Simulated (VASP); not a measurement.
Sr, 1 atom in the cell. It takes space group Fm-3m (No. 225, cubic). The conventional cell has a = 6.135 Å, b = 6.135 Å, c = 6.135 Å, α = 90.00°, β = 90.00°, γ = 90.00°. Within 5.7 Å of Sr (site symmetry m-3m) lie 12 Sr at 4.34 Å.  This cell differs from its parent crystal: strained.

* Program: VASP 6.6.1
* Task: single point
* Functional: LDA
* Potentials or basis: VASP PAW LDA potentials, release 64 (Sr_sv)
* Cutoff: 500 eV
* k mesh: 10 × 10 × 10
* Occupations: gaussian, width 0.05 eV
* Spin: no spin polarisation
* Dipole correction: no
* Further INCAR settings: ALGO = Normal; EDIFF = 1e-06; NBANDS = 11

Potentials or basis: VASP PAW LDA potentials, release 64 (Sr_sv).

Run with:

```console
$ cat potpaw_LDA.64/Sr_sv/POTCAR > POTCAR
$ mpirun -np 1 vasp_std > vasp.out
```

Hardware: 1 thread of Intel(R) Xeon(R) Platinum 8259CL CPU @ 2.50GHz (Skylake/Cascade Lake), with other jobs on the host.

How long does it take, and how much memory?

It took 20 s on 1 thread of Intel(R) Xeon(R) Platinum 8259CL CPU @ 2.50GHz (Skylake/Cascade Lake), on a shared host, peak memory 0.16 GiB. Counts: scf iterations 11, k points 47.
